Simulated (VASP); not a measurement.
Here is a VASP 6.6.1 calculation.

File INCAR:

```
ALGO = Normal ; DIPOL = 0.5 0.5 0.500
EDIFF = 1E-6 ; ENCUT = 420
GGA = PS ; GGA_COMPAT = F
IDIPOL = 3 ; ISIF = 2
ISMEAR = 0 ; LASPH = T
LCHARG = T ; LDIPOL = T
LELF = T ; LREAL = F
LVACPOTAV = T ; LVHAR = T
LWAVE = F ; NBANDS = 44
NELM = 120 ; NELMDL = -8
PREC = Accurate ; SIGMA = 0.1
```

File KPOINTS:

```
k-points
0
Gamma
  10 10 1
```

The input POSCAR:

```
HfB
1.0
    3.4180103421      0.0000000000      0.0000000000
    0.0000000000      3.4180103421      0.0000000000
    0.0000000000      0.0000000000     24.6675931642
Hf B
5 5
Direct
    0.0000000000      0.0000000000      0.3058691257
    0.5000000000      0.5000000000      0.4016555440
    0.0000000000      0.0000000000      0.5000000003
    0.5000000000      0.5000000000      0.5983444565
    0.0000000000      0.0000000000      0.6941308718
    0.5000000000      0.5000000000      0.3043400481
    0.0000000000      0.0000000000      0.4030561495
    0.5000000000      0.5000000000      0.4999999991
    0.0000000000      0.0000000000      0.5969438501
    0.5000000000      0.5000000000      0.6956599549
```

Potentials or basis: VASP PAW PBE potentials, release 64 (Hf_pv, B).

Command:

```bash
$ cat potpaw_PBE.64/Hf_pv/POTCAR potpaw_PBE.64/B/POTCAR > POTCAR
$ mpirun -np 1 vasp_std > vasp.out
```

Q: Estimate the band gap on the k mesh.

A: Zero (an odd number of electrons rules out a gap without spin polarisation).

Q: What does it give for the largest force?

A: 0.241 eV/Å.

Forces in eV/Å, atoms in the order of the input:
```
Hf   0.000  0.000  0.241
Hf   0.000  0.000 -0.017
Hf   0.000  0.000  0.000
Hf   0.000  0.000  0.017
Hf   0.000  0.000 -0.241
B    0.000  0.000  0.119
B    0.000  0.000 -0.011
B    0.000  0.000  0.000
B    0.000  0.000  0.011
B    0.000  0.000 -0.119
```

Caveat: the PAW data sets were made with another functional, which shifts forces and pressure a little; spin-orbit coupling is left out, which moves the levels of the heavy elements.

Time and hardware: the PBEsol single point behind this (10 atoms in its input) needed 14 min of wall time on one MPI rank of Intel Xeon 8259CL. The host was shared with other jobs, which can slow a run.
